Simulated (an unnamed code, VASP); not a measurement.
**LiMgBN2: VASP beside the unnamed code**

```
CELL_PARAMETERS angstrom
-1.90966 1.90966 4.44352
1.90966 -1.90966 4.44352
1.90966 1.90966 -4.44352
ATOMIC_POSITIONS crystal
Li 0.25000 0.75000 0.50000
Mg 0.75000 0.25000 0.50000
B 0.50000 0.50000 0.00000
N 0.65126 0.65126 0.00000
N 0.34874 0.34874 0.00000
```

Alike in both runs: task single point; functional LDA; k mesh 12 × 12 × 12; occupations gaussian, width 0.05 eV; no spin polarisation.

|  | VASP | unnamed code |
| --- | --- | --- |
| version | VASP 6.6.1 | unnamed code |
| potentials or method | VASP PAW LDA potentials, release 64 (Li_sv, Mg, B, N) | scalar-relativistic, plane waves, PAW |
| plane-wave cutoff (eV) | 520 | 420 |
| valence electrons in the cell | 18 | 26 |

The unnamed code gave:

- gap on the k mesh at the Fermi level (eV): 2.41
- least direct gap on the mesh (eV): 3.27
- rms of the force components (eV/Å): 0.045

**Question.** Which values does VASP return?

**Answer.** gap on the k mesh at the Fermi level (eV): 2.40; least direct gap on the mesh (eV): 3.25; rms of the force components (eV/Å): 0.041.

LDA's correlation is that of Perdew and Zunger in VASP and of Perdew and Wang (1992) in the unnamed code. Atom by atom the forces differ by 0.004 eV/Å (rms over components). VASP's potentials hold 18 valence electrons a cell and the unnamed code's 26, so a difference there can come from the potentials and not from the codes.

Noted on VASP's run: the cutoff is under 1.25 times that of the potentials, so the pressure is a little rough.

Time and hardware:

- unnamed code: 22 s of wall time on 1 thread (processor not recorded), started by `dft run input.yaml --threads 1 --pin off --max-ram 1228MiB --backend cpu --events-out ev --progress --plain --runs-dir out`.

Each time is that of a single run on a shared host, so it is rough. A time includes anything else that the run computed. The unnamed code was a development build. These times show the scale of the cost.
